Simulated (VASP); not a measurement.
SiO2: relaxation of shape and atoms at fixed volume with r2SCAN

The system is SiO2.

```xyz
9
Lattice="4.9478 0.0000 0.0000 -2.4739 4.2849 0.0000 0.0000 0.0000 5.4449" Properties=species:S:1:pos:R:3 pbc="T T T"
Si    1.2370    2.1425    1.8150
Si   -1.2370    2.1425    3.6299
Si    2.4739    0.0000    0.0000
O    -0.9478    3.4038    4.5374
O     1.5261    0.8811    0.9075
O     0.0000    1.7622    2.7224
O     3.4217    0.8811    4.5374
O     0.9478    3.4038    0.9075
O     2.4739    2.5227    2.7224
```

```
Program                : VASP 6.6.1
Task                   : relaxation of shape and atoms at fixed volume
Functional             : r2SCAN
Potentials or basis    : VASP PAW PBE potentials, release 64 (Si, O)
Cutoff                 : 660 eV
k mesh                 : 6 × 6 × 4
Occupations            : gaussian, width 0.02 eV
Spin                   : no spin polarisation
Dipole correction      : no
Further INCAR settings : ALGO = Normal; EDIFF = 1e-07; IBRION = 2; EDIFFG = -0.01; NSW = 50; ISIF = 4
```

The energy gained by relaxing is 2.1 meV/atom and the ionic steps are 6. The pressure after relaxing is 9.6 GPa and the band gap on the k mesh is 6.47 eV (least direct gap 6.60 eV).

Forces on the atoms (eV/Å):
```
Si   0.000  0.000  0.000
Si   0.000  0.000  0.000
Si   0.000  0.000  0.000
O   -0.002  0.001  0.000
O   -0.002 -0.001  0.000
O    0.000 -0.003  0.000
O    0.002 -0.001  0.000
O    0.002  0.001  0.000
O    0.000  0.003  0.000
```

The path:
```
step  energy change (eV)  largest force (eV/Å)  pressure (GPa)  volume (Å³)
   1              0.0000                0.2636           11.44       115.44
   2             -0.0143                0.1085           10.44       115.44
   3             -0.0173                0.0084            9.70       115.44
   4             -0.0173                0.0031            9.73       115.44
   5             -0.0180                0.0015            9.70       115.44
   6             -0.0188                0.0025            9.62       115.44
```

Final structure:
```
Si O
1.0
     4.92910    0.00000    0.00000
    -2.46455    4.26873    0.00000
     0.00000    0.00000    5.48633
Si O
3 6
Direct
  0.50000 0.50000 0.33333
  0.00000 0.50000 0.66667
  0.50000 0.00000 0.00000
  0.20295 0.79705 0.83333
  0.40590 0.20295 0.16667
  0.20295 0.40590 0.50000
  0.79705 0.20295 0.83333
  0.59410 0.79705 0.16667
  0.79705 0.59410 0.50000
```

Levels at points of the mesh, in eV from the valence-band top:
```
           k point  band 21  band 22  band 23  band 24  band 25  band 26  band 27  band 28
(0.00, 0.00, 0.00)    -1.16    -0.53    -0.53    -0.13     6.47     9.92     9.92    10.55
(0.50, 0.00, 0.00)    -1.24    -1.04    -0.41    -0.02     8.59     9.57    10.61    10.75
(0.00, 0.00, 0.50)    -1.31    -0.34     0.00     0.00     8.37     8.37     9.24    11.22
(0.50, 0.00, 0.50)    -0.98    -0.79    -0.71    -0.38     9.78     9.95    10.49    10.52
```

It took 20 min on 1 thread of AMD EPYC 9R45 96-Core Processor (Zen 5), with other jobs on the host, peak memory 0.32 GiB.

Caveat: the PAW data sets were made with another functional, which shifts forces and pressure a little. A k mesh can miss the band edges.
